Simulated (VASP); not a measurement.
# HPb4 (Pm-3m) in VASP: relaxation of cell and atoms with PBE

Aim: the relaxation of cell and atoms of HPb4 with PBE.

Program: VASP 6.6.1. These are calculated values, not measurements. Logs are shortened: lines on timing, memory, paths and dates and some standing lists are left out, and cuts for length are marked.

**1. The cell of the first run**

It takes space group Pm-3m (No. 221, cubic). The conventional cell has a = 5.124 Å, b = 5.124 Å, c = 5.124 Å, α = 90.00°, β = 90.00°, γ = 90.00°. Within 3.4 Å of H (site symmetry m-3m) lie 6 Pb at 2.56 Å. Pb (site symmetry m-3m) has 12 Pb at 3.62 Å and 8 H at 4.44 Å within 4.8 Å. Pb (site symmetry 4/mmm) has 2 H at 2.56 Å within 3.4 Å.

The cell was generated, and may not be a known phase.

**2. Relaxation of cell and atoms, PBE**

Input file INCAR:

```
ALGO     = Normal         # electronic algorithm
EDIFF    = 1E-6           # SCF threshold, eV
EDIFFG   = -0.01          # ionic threshold
ENCUT    = 600            # plane-wave cutoff, eV
GGA      = PE             # functional
IBRION   = 2              # ionic algorithm
ISIF     = 3              # what is computed and relaxed
ISMEAR   = 0              # smearing method
LASPH    = True           # aspherical terms in the spheres
LCHARG   = False          # write CHGCAR
LREAL    = False          # projectors in reciprocal space
LWAVE    = False          # write WAVECAR
NELM     = 60             # most SCF steps
NSW      = 100            # ionic steps
PREC     = Accurate       # precision mode
SIGMA    = 0.1            # smearing width, eV
```

Input file KPOINTS:

```
k-points
0
Gamma
  8 8 8
```

Input file POSCAR:

```
HPb4
1.0
    5.1244288400      0.0000000000      0.0000000000
    0.0000000000      5.1244288400      0.0000000000
    0.0000000000      0.0000000000      5.1244288400
H Pb
1 4
Direct
    0.5000000000      0.5000000000      0.5000000000
    0.0000000000      0.0000000000      0.0000000000
    0.5000000000      0.5000000000      0.0000000000
    0.5000000000      0.0000000000      0.5000000000
    0.0000000000      0.5000000000      0.5000000000
```

Potentials or basis: VASP PAW PBE potentials, release 64 (H, Pb_d).

The run is started by

```bash
> cat potpaw_PBE.64/H/POTCAR potpaw_PBE.64/Pb_d/POTCAR > POTCAR
> mpirun -np 1 vasp_std > vasp.out
```

OUTCAR:

```text
EDIFF = 1E-6
   EDIFFG = -0.01
   ENCUT = 600
   GGA = PE
   IBRION = 2
   ISIF = 3
   ISMEAR = 0
   LASPH = True
   LREAL = False
   NELM = 60
   NSW = 100
   PREC = Accurate

 ion  position               nearest neighbor table
   1  0.500  0.500  0.500-
   2  0.000  0.000  0.000-   3 3.62   4 3.62   5 3.62   4 3.62   5 3.62   3 3.62   5 3.62   5 3.62
                             3 3.62   4 3.62   4 3.62   3 3.62
   3  0.500  0.500  0.000-   2 3.62   4 3.62   5 3.62   4 3.62   5 3.62   2 3.62   4 3.62   4 3.62
                             2 3.62   5 3.62   5 3.62   2 3.62
   4  0.500  0.000  0.500-   2 3.62   3 3.62   5 3.62   2 3.62   3 3.62   3 3.62   5 3.62   3 3.62
                             2 3.62   5 3.62   2 3.62   5 3.62
   5  0.000  0.500  0.500-   2 3.62   3 3.62   4 3.62   2 3.62   3 3.62   2 3.62   4 3.62   2 3.62
                             3 3.62   4 3.62   3 3.62   4 3.62

  LATTYP: Found a simple cubic cell.
 ALAT       =     5.1244288400

  Lattice vectors:

 A1 = (   5.1244288400,   0.0000000000,   0.0000000000)
 A2 = (   0.0000000000,   5.1244288400,   0.0000000000)
 A3 = (   0.0000000000,   0.0000000000,   5.1244288400)

Analysis of symmetry for initial positions (statically):
=====================================================================
 Subroutine PRICEL returns:
 Original cell was already a primitive cell.

 Routine SETGRP: Setting up the symmetry group for a
 simple cubic supercell.

 Subroutine GETGRP returns: Found 48 space group operations
 (whereof 48 operations were pure point group operations)
 out of a pool of 48 trial point group operations.

The static configuration has the point symmetry O_h .

Analysis of symmetry for dynamics (positions and initial velocities):
=====================================================================
 Subroutine PRICEL returns:
 Original cell was already a primitive cell.

 Routine SETGRP: Setting up the symmetry group for a
 simple cubic supercell.

 Subroutine GETGRP returns: Found 48 space group operations
 (whereof 48 operations were pure point group operations)
 out of a pool of 48 trial point group operations.

The dynamic configuration has the point symmetry O_h .

 Subroutine INISYM returns: Found 48 space group operations
[... 165 lines left out ...]
 VOLUME and BASIS-vectors are now :
 -----------------------------------------------------------------------------
  energy-cutoff  :      600.00
  volume of cell :      134.57
      direct lattice vectors                 reciprocal lattice vectors
     5.124428840  0.000000000  0.000000000     0.195143699  0.000000000  0.000000000
     0.000000000  5.124428840  0.000000000     0.000000000  0.195143699  0.000000000
     0.000000000  0.000000000  5.124428840     0.000000000  0.000000000  0.195143699

 POSITION                                       TOTAL-FORCE (eV/Angst)
 -----------------------------------------------------------------------------------
      2.56221      2.56221      2.56221         0.000000      0.000000      0.000000
      0.00000      0.00000      0.00000         0.000000      0.000000      0.000000
      2.56221      2.56221      0.00000         0.000000      0.000000      0.000000
      2.56221      0.00000      2.56221         0.000000      0.000000      0.000000
      0.00000      2.56221      2.56221         0.000000      0.000000      0.000000
 -----------------------------------------------------------------------------------
    total drift:                                0.000000     -0.000000     -0.000000

  FREE ENERGIE OF THE ION-ELECTRON SYSTEM (eV)
  ---------------------------------------------------
  free  energy   TOTEN  =       -16.7226671035 eV

  energy  without entropy=      -16.7111569089  energy(sigma->0) =      -16.71691201

--------------------------------------- Ionic step        2  -------------------------------------------

 number of electron      57.0000002 magnetization

 Free energy of the ion-electron system (eV)
  ---------------------------------------------------
  ext. energy  EPLUGINS =         0.00000000
  ---------------------------------------------------
  free energy    TOTEN  =       -16.72930580 eV

  energy without entropy =      -16.71845483  energy(sigma->0) =      -16.72388032

 E-fermi :   6.6262     XC(G=0):  -9.9204

 val. band max:        6.5945262304   @ k =   0.5000   0.5000   0.0000
 cond. band min:       6.6728589291   @ k =   0.3750   0.1250   0.0000
 fundamental gap:      0.0783326988
 Fermi energy:         6.6261556916

 k-point     1 :       0.0000    0.0000    0.0000
  band No.  band energies     occupation
      1     -10.6593      2.00000
      2     -10.6593      2.00000
      3     -10.6593      2.00000
      4     -10.6527      2.00000
      5     -10.5675      2.00000
      6     -10.5675      2.00000
[... 877 lines left out ...]
     33       9.4530      0.00000
     34      10.3904      0.00000

 [... further k-points ...]

------------------------ aborting loop because EDIFF is reached ----------------------------------------

  FORCE on cell =-STRESS in cart. coord.  units (eV):
  Direction    XX          YY          ZZ          XY          YZ          ZX
  --------------------------------------------------------------------------------------
  -------------------------------------------------------------------------------------
  Total       -0.0385272     -0.0385272     -0.0385272      0.0000000      0.0000000     -0.0000000
  in kB       -0.4674922     -0.4674922     -0.4674922      0.0000000      0.0000000     -0.0000000
  external PRESSURE =      -0.4674922 kB  Pullay stress =       0.0000000 kB

 VOLUME and BASIS-vectors are now :
 -----------------------------------------------------------------------------
  energy-cutoff  :      600.00
  volume of cell :      132.04
      direct lattice vectors                 reciprocal lattice vectors
     5.092152270  0.000000000  0.000000000     0.196380616  0.000000000  0.000000000
    -0.000000000  5.092152270  0.000000000    -0.000000000  0.196380616 -0.000000000
    -0.000000000  0.000000000  5.092152270    -0.000000000 -0.000000000  0.196380616

 POSITION                                       TOTAL-FORCE (eV/Angst)
 -----------------------------------------------------------------------------------
      2.54608      2.54608      2.54608        -0.000000     -0.000000      0.000000
      0.00000      0.00000      0.00000        -0.000000     -0.000000     -0.000000
      2.54608      2.54608      0.00000        -0.000000     -0.000000     -0.000000
      2.54608      0.00000      2.54608        -0.000000      0.000000     -0.000000
     -0.00000      2.54608      2.54608         0.000000      0.000000     -0.000000
 -----------------------------------------------------------------------------------
    total drift:                                0.000000     -0.000000     -0.000000

  FREE ENERGIE OF THE ION-ELECTRON SYSTEM (eV)
  ---------------------------------------------------
  free  energy   TOTEN  =       -16.7293058024 eV

  energy  without entropy=      -16.7184548293  energy(sigma->0) =      -16.72388032

 reached required accuracy - stopping structural energy minimisation
```

OSZICAR:

```text
N       E                     dE             d eps       ncg     rms          rms(c)
DAV:   1     0.696482384491E+03    0.69648E+03   -0.29811E+04  2380   0.216E+03
DAV:   2     0.504107052498E+02   -0.64607E+03   -0.63960E+03  2380   0.538E+02
DAV:   3    -0.141006795302E+02   -0.64511E+02   -0.63557E+02  2852   0.212E+02
[... 17 lines left out ...]
DAV:   6    -0.167292704401E+02   -0.53015E-04   -0.31907E-05  2838   0.316E-02    0.161E-02
DAV:   7    -0.167293065731E+02   -0.36133E-04   -0.57231E-05  2472   0.311E-02    0.282E-03
DAV:   8    -0.167293079889E+02   -0.14158E-05   -0.38309E-06  2346   0.142E-02    0.161E-03
DAV:   9    -0.167293059038E+02    0.20851E-05   -0.90840E-07  1500   0.623E-03    0.479E-04
DAV:  10    -0.167293058024E+02    0.10136E-06   -0.11795E-07  1310   0.399E-03
   2 F= -.16729306E+02 E0= -.16723880E+02  d E =-.663870E-02
```

CONTCAR:

```text
HPb4
   1.00000000000000
     5.0921522695419341    0.0000000000000000    0.0000000000000000
    -0.0000000000000000    5.0921522695419341    0.0000000000000000
    -0.0000000000000000    0.0000000000000000    5.0921522695419341
  H               Pb
     1     4
Direct
     0.5000000000000000    0.5000000000000000    0.5000000000000000
     0.0000000000000000    0.0000000000000000    0.0000000000000000
     0.5000000000000000    0.5000000000000000    0.0000000000000000
     0.5000000000000000    0.0000000000000000    0.5000000000000000
     0.0000000000000000    0.5000000000000000    0.5000000000000000

  0.00000000E+00  0.00000000E+00  0.00000000E+00
  0.00000000E+00  0.00000000E+00  0.00000000E+00
  0.00000000E+00  0.00000000E+00  0.00000000E+00
  0.00000000E+00  0.00000000E+00  0.00000000E+00
  0.00000000E+00  0.00000000E+00  0.00000000E+00
```

It took 2.4 min on 1 thread of Intel Xeon 6975P-C (Granite Rapids), shared host; peak memory 0.36 GiB.

What came out:

```yaml
Free_energy: -16.7293 eV
Relaxed_volume: 26.41 Å³/atom
Relaxed_cell: a = 5.092 Å, b = 5.092 Å, c = 5.092 Å, α = 90.00°, β = 90.00°, γ = 90.00°
Space_group_after_relaxing_to_0.1_Å: Pm-3m (No. 221)
Energy_gained_by_relaxing: 1.3 meV/atom
Ionic_steps: 2
Pressure_after_relaxing: 0.0 GPa
Band_gap_on_the_k_mesh: zero (an odd number of electrons rules out a gap without spin polarisation)
```

Step by step:
| step | energy change (eV) | largest force (eV/Å) | pressure (GPa) | volume (Å³) |
| --- | --- | --- | --- | --- |
| 1 | 0.0000 | 0.0000 | -0.78 | 134.57 |
| 2 | -0.0066 | 0.0000 | -0.05 | 132.04 |

Final structure:
```
H Pb
1.0
     5.09215    0.00000    0.00000
     0.00000    5.09215    0.00000
     0.00000    0.00000    5.09215
H Pb
1 4
Direct
  0.50000 0.50000 0.50000
  0.00000 0.00000 0.00000
  0.50000 0.50000 0.00000
  0.50000 0.00000 0.50000
  0.00000 0.50000 0.50000
```

Caveat: spin-orbit coupling is left out, which moves the levels of the heavy elements.

The gap in the log of VASP goes by the Fermi energy; the results here count the filled bands.